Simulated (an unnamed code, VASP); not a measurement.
## Mg3Zn2O3 in VASP and in the unnamed code

Contents of INCAR:

```
  PREC = Accurate
  ENCUT = 600
  EDIFF = 1E-7
  ISMEAR = 0
  SIGMA = 0.2
  LREAL = False
  LASPH = True
  NELM = 120
  ALGO = Normal
  ISIF = 3
  LWAVE = False
  LCHARG = False
  GGA = PE
  IBRION = 2
  NSW = 36
  EDIFFG = -0.08
  GGA_COMPAT = False
  NELMIN = 4
```

Contents of KPOINTS:

```
regular mesh
0
Gamma
  3 3 3
```

File POSCAR:

```
Mg3Zn2O3
1.0
    4.9999843900      0.0000000000      0.0000000000
    0.0000000000      4.9999843900      0.0000000000
    0.0000000000      0.0000000000      4.9999843900
Mg Zn O
3 2 3
Direct
    0.0000000000      0.5000000000      0.5000000000
    0.5000000000      0.0000000000      0.5000000000
    0.5000000000      0.5000000000      0.0000000000
    0.0000000000      0.0000000000      0.0000000000
    0.5000000000      0.5000000000      0.5000000000
    0.5000000000      0.0000000000      0.0000000000
    0.0000000000      0.5000000000      0.0000000000
    0.0000000000      0.0000000000      0.5000000000
```

Input for the unnamed code:

```yaml
crystal:
  lattice:
    - [4.99998439, 0.0, 0.0]
    - [0.0, 4.99998439, 0.0]
    - [0.0, 0.0, 4.99998439]
  atoms:
    - { symbol: Mg, position: [0.0, 0.5, 0.5] }
    - { symbol: Mg, position: [0.5, 0.0, 0.5] }
    - { symbol: Mg, position: [0.5, 0.5, 0.0] }
    - { symbol: Zn, position: [0.0, 0.0, 0.0] }
    - { symbol: Zn, position: [0.5, 0.5, 0.5] }
    - { symbol: O, position: [0.5, 0.0, 0.0] }
    - { symbol: O, position: [0.0, 0.5, 0.0] }
    - { symbol: O, position: [0.0, 0.0, 0.5] }
basis:
  ecutwfc: 420
kpoints:
  mp_grid: { grid: [3, 3, 3] }
hamiltonian:
  xc: pbe
scf:
  occupations: { method: gaussian, width: 0.2 }
  lower_state_search: "off"
output:
  forces: true
  stress: true
  eigenvalues: true
relax:
  adjacent_minimum: "off"
  f_tol: 0.08
  max_steps: 16
  cell: { stress_tol: 0.8 }
```

Alike in both runs: task relaxation of cell and atoms; functional PBE; k mesh 3 × 3 × 3; occupations gaussian, width 0.2 eV; no spin polarisation.

|  | VASP | unnamed code |
| --- | --- | --- |
| version | VASP 6.6.1 | unnamed code |
| potentials or method | VASP PAW PBE potentials, release 64 (Mg, Zn, O) | scalar-relativistic, plane waves, PAW |
| plane-wave cutoff (eV) | 600 | 420 |
| valence electrons in the cell | 48 | 72 |

The unnamed code gave:

* gap on the k mesh at the Fermi level, each at its own relaxed structure (eV): 0.51
* relaxed volume (Å³/atom): 13.06
* relaxed length of the cell vector where the two differ most in proportion (Å): 4.710

Question: What did VASP give for the same quantities?

Answer: gap on the k mesh at the Fermi level, each at its own relaxed structure (eV): 0.52; relaxed volume (Å³/atom): 13.10; relaxed length of the cell vector where the two differ most in proportion (Å): 4.714.

VASP's potentials hold 48 valence electrons a cell and the unnamed code's 72, so a difference there can come from the potentials and not from the codes.

Noted on VASP's run: the volume moved by over 15 %.

Time and hardware:

|  | VASP | unnamed code |
| --- | --- | --- |
| wall time | not given | 7.9 s |
| run on | 1 core | 1 thread |
| processor | Intel Xeon 8481C | Arm Neoverse V2 |
| launch command | `mpirun -np 1 vasp_std > vasp.out` | `dft run input.yaml --threads 1 --pin off --max-ram 2560MiB --backend cpu --events-out ev --progress --plain --runs-dir out` |

Each run was timed once on a host shared with other jobs, which can slow it. The unnamed code's time covers its whole relaxation, of 4 steps. The unnamed code was a development build. These times show the scale of the cost.
